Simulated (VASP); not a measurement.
Input of a VASP 6.6.1 run:

INCAR

```
  PREC = Accurate
  ENCUT = 600
  EDIFF = 1E-6
  ISMEAR = 0
  SIGMA = 0.15
  LREAL = F
  LASPH = T
  NELM = 120
  ALGO = Normal
  ISIF = 2
  LWAVE = F
  LCHARG = F
  GGA = PE
  NBANDS = 45
  GGA_COMPAT = F
```

Contents of KPOINTS:

```
Automatic mesh
0
Gamma
  3 3 3
```

The input POSCAR:

```
Ga2Ge2O3
1.0
    2.7584185792      1.5925737092      3.9443952427
   -2.7584185792      1.5925737092      3.9443952427
    0.0000000000     -3.1851474185      3.9443952427
Ga Ge O
2 2 3
Direct
    0.7389402700      0.7389402700      0.7389402700
    0.2610597300      0.2610597300      0.2610597300
    0.0000000000      0.0000000000      0.0000000000
    0.5000000000      0.5000000000      0.5000000000
    0.5000000000      0.0000000000      0.0000000000
    0.0000000000      0.5000000000      0.0000000000
    0.0000000000      0.0000000000      0.5000000000
```

Potentials or basis: VASP PAW PBE potentials, release 64 (Ga_d, Ge_d, O).

The run is started by

```bash
$ cat potpaw_PBE.64/Ga_d/POTCAR potpaw_PBE.64/Ge_d/POTCAR potpaw_PBE.64/O/POTCAR > POTCAR
$ mpirun -np 1 vasp_std > vasp.out
```

(1) What does it give for the largest force?

(2) Predict the band gap on the k mesh.

(3) Predict the pressure.

Results:

(1) 0.043 eV/Å.

(2) zero (bands 36 and 37 overlap by 0.27 eV).

(3) 0.1 GPa.

Caveat: the k points lie up to 0.47 Å⁻¹ apart.

Time and hardware: the PBE single point behind this (7 atoms in its input) took 59 s of wall time on one MPI rank of Intel Xeon 8481C. The host was shared with other jobs, which can slow a run.
